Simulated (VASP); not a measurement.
Crystal: BN.

```
B N
1.0
     2.68558    0.00000    0.00000
    -1.34279    2.32578    0.00000
     0.00000    0.00000    3.77568
B N
2 2
Direct
  0.66667 0.33333 0.99980
  0.33333 0.66667 0.49980
  0.66667 0.33333 0.62520
  0.33333 0.66667 0.12520
```

This cell differs from its parent crystal: ratio of the length along z to the lengths across it x 0.85, volume and fractional coordinates fixed.

Base run:

- Program: VASP 6.6.1
- Functional: r2SCAN
- Potentials or basis: VASP PAW PBE potentials, release 64 (B_h, N_h)
- Cutoff: 1460 eV
- k mesh: 12 × 12 × 6
- Occupations: gaussian, width 0.05 eV
- Spin: no spin polarisation

Its results: band gap on the k mesh 5.45 eV (least direct gap 6.86 eV); pressure 15.0 GPa; largest force 1.508 eV/Å.

Q: The run is repeated on the same cell with these changes: potentials or basis from VASP PAW PBE potentials, release 64 (B_h, N_h) to VASP PAW PBE potentials, release 64 (B, N); cutoff from 1460 eV to 660 eV. What comes out?

A: Band gap on the k mesh 5.45 eV (least direct gap 6.85 eV); pressure 16.6 GPa; largest force 1.520 eV/Å.

Caveats: the PAW data sets were made with another functional, which shifts forces and pressure a little; the stress differs along the axes, from -44 to 134 GPa (at least some runs); the stress differs along the axes, from -43 to 135 GPa (at least some runs).

A k mesh can miss the band edges.

Of two timed runs behind this (r2SCAN single point; inputs of 4 atoms), the shorter took 1.9 min of wall time and the longer 2.7 min, on one MPI rank of Intel Xeon 6975P-C (Granite Rapids) or Intel Xeon 8481C. Launch command: `mpirun -np 1 vasp_std > vasp.out`. The hosts were shared, so the times are rough.
